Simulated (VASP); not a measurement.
A run of VASP 6.6.1 is set up as follows.

The input INCAR:

```
ALGO = Normal ; EDIFF = 1E-8
ENCUT = 520 ; GGA = PE
ISIF = 2 ; ISMEAR = -1
LASPH = True ; LCHARG = False
LEFG = True ; LREAL = False
LWAVE = False ; NBANDS = 33
NELM = 80 ; PREC = Accurate
SIGMA = 0.05
```

Contents of KPOINTS:

```
k-points
0
Gamma
  7 7 10
```

The input POSCAR:

```
TiO2
1.0
    4.5631668562      0.0000000000      0.0000000000
    0.0000000000      4.5631668562      0.0000000000
    0.0000000000      0.0000000000      2.9391403412
Ti O
2 4
Direct
    0.0000000000      0.0000000000      0.0000000000
    0.5000000000      0.5000000000      0.5000000000
    0.3060000000      0.3060000000      0.0000000000
    0.1940000000      0.8060000000      0.5000000000
    0.6940000000      0.6940000000      0.0000000000
    0.8060000000      0.1940000000      0.5000000000
```

Potentials or basis: VASP PAW PBE potentials, release 64 (Ti_sv, O).

Command:

```sh
$ cat potpaw_PBE.64/Ti_sv/POTCAR potpaw_PBE.64/O/POTCAR > POTCAR
$ mpirun -np 1 vasp_std > vasp.out
```

Q: What does it give for the band gap on the k mesh?

A: 1.96 eV.

Q: Estimate the pressure.

A: 11.4 GPa.

Q: Predict the largest force.

A: 0.378 eV/Å.

Forces in eV/Å, atoms in the order of the input:
```
Ti   0.000  0.000  0.000
Ti   0.000  0.000  0.000
O   -0.267 -0.267  0.000
O    0.267 -0.267  0.000
O    0.267  0.267  0.000
O   -0.267  0.267  0.000
```

Caveat: the cell stands under pressure; without QUAD_EFG the Cq values of the log hold for a quadrupole moment of 1 mb, not for the nuclei. A k mesh can miss the band edges.

The VASP run behind this (6 atoms in its input) needed 3 min of wall time on one MPI rank of virtual AMD Turin. The host was shared with other jobs, which can slow a run.
